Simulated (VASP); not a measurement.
InSe, 8 atoms in the cell. Symmetry: P6_3/mmc, No. 194, hexagonal system. Conventional cell: a = 4.033 Å, b = 4.033 Å, c = 16.767 Å, α = 90.00°, β = 90.00°, γ = 120.00°. Within 3.5 Å of In (site symmetry 3m) lie 3 Se at 2.66 Å and 1 In at 2.79 Å. Within 3.5 Å of Se (site symmetry 3m) lie 3 In at 2.66 Å. 

| Quantity | Value |
| --- | --- |
| Program | VASP 6.6.1 |
| Task | relaxation of cell and atoms |
| Functional | PBE |
| Dispersion | D4 |
| Potentials or basis | VASP PAW PBE potentials, release 64 (In_d, Se) |
| Cutoff | 500 eV |
| k mesh | 6 × 6 × 2 |
| Occupations | fermi-dirac, width 0.02 eV |
| Spin | no spin polarisation |
| Dipole correction | no |
| Further INCAR settings | ALGO = Normal; EDIFF = 1e-07; IBRION = 2; EDIFFG = -0.005; NSW = 80; ISIF = 3 |

Potentials or basis: VASP PAW PBE potentials, release 64 (In_d, Se).

The run is started by

```console
$ cat potpaw_PBE.64/In_d/POTCAR potpaw_PBE.64/Se/POTCAR > POTCAR
$ mpirun -np 1 vasp_std > vasp.out
```

Hardware: 1 thread of Oxide Virtual Turin-like Processor, with other jobs on the host.

Q: How long does it take, and how much memory?

A: It took 16 min on 1 thread of Oxide Virtual Turin-like Processor (shared host), peak memory 0.37 GiB. Counts: scf iterations 90, k points 14, ion steps 11.
